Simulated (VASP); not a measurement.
# InSe: single point with PBEsol+D4

InSe, a sheet with vacuum:

```
Se In
1.0
     3.96641    0.00000    0.00000
    -1.98321    3.43501    0.00000
     0.00000    0.00000   34.52000
Se In
2 2
Cartesian
  1.9832 1.1450 7.0061
  1.9832 1.1450 12.3539
  0.0000 2.2900 8.3000
  0.0000 2.2900 11.0600
```

```json
{"Program": "VASP 6.6.1", "Task": "single point", "Functional": "PBEsol", "Dispersion": "D4", "Potentials or basis": "VASP PAW PBE potentials, release 64 (Se, In_d)", "Cutoff": "400 eV", "k mesh": "12 × 12 × 1", "Occupations": "gaussian, width 0.03 eV", "Spin": "no spin polarisation"}
```

| Item | Value |
| --- | --- |
| Largest force | 0.020 eV/Å |
| Band gap on the k mesh | 1.76 eV (least direct gap 1.84 eV) |
| Dispersion energy per atom | -0.136 eV |

Forces in eV/Å, atoms in the order of the input:
```
Se   0.000  0.000 -0.020
Se   0.000  0.000  0.020
In   0.000  0.000  0.019
In   0.000  0.000 -0.019
```

Levels at points of the mesh, in eV from the valence-band top:
```
           k point  band 15  band 16  band 17  band 18  band 19  band 20  band 21  band 22  band 23  band 24
(0.00, 0.00, 0.00)    -0.37    -0.37    -0.29    -0.29    -0.08     1.76     2.93     5.21     5.21     5.69
(0.50, 0.00, 0.00)    -2.57    -1.57    -1.49    -1.30    -0.96     2.32     2.43     4.19     4.55     5.39
```

Run time: 5.3 min on 1 thread of Intel(R) Xeon(R) Processor (Emerald Rapids), on a shared host, peak memory 0.52 GiB.

Caveat: the PAW data sets were made with another functional, which shifts forces and pressure a little; spin-orbit coupling is left out, which moves the levels of the heavy elements.
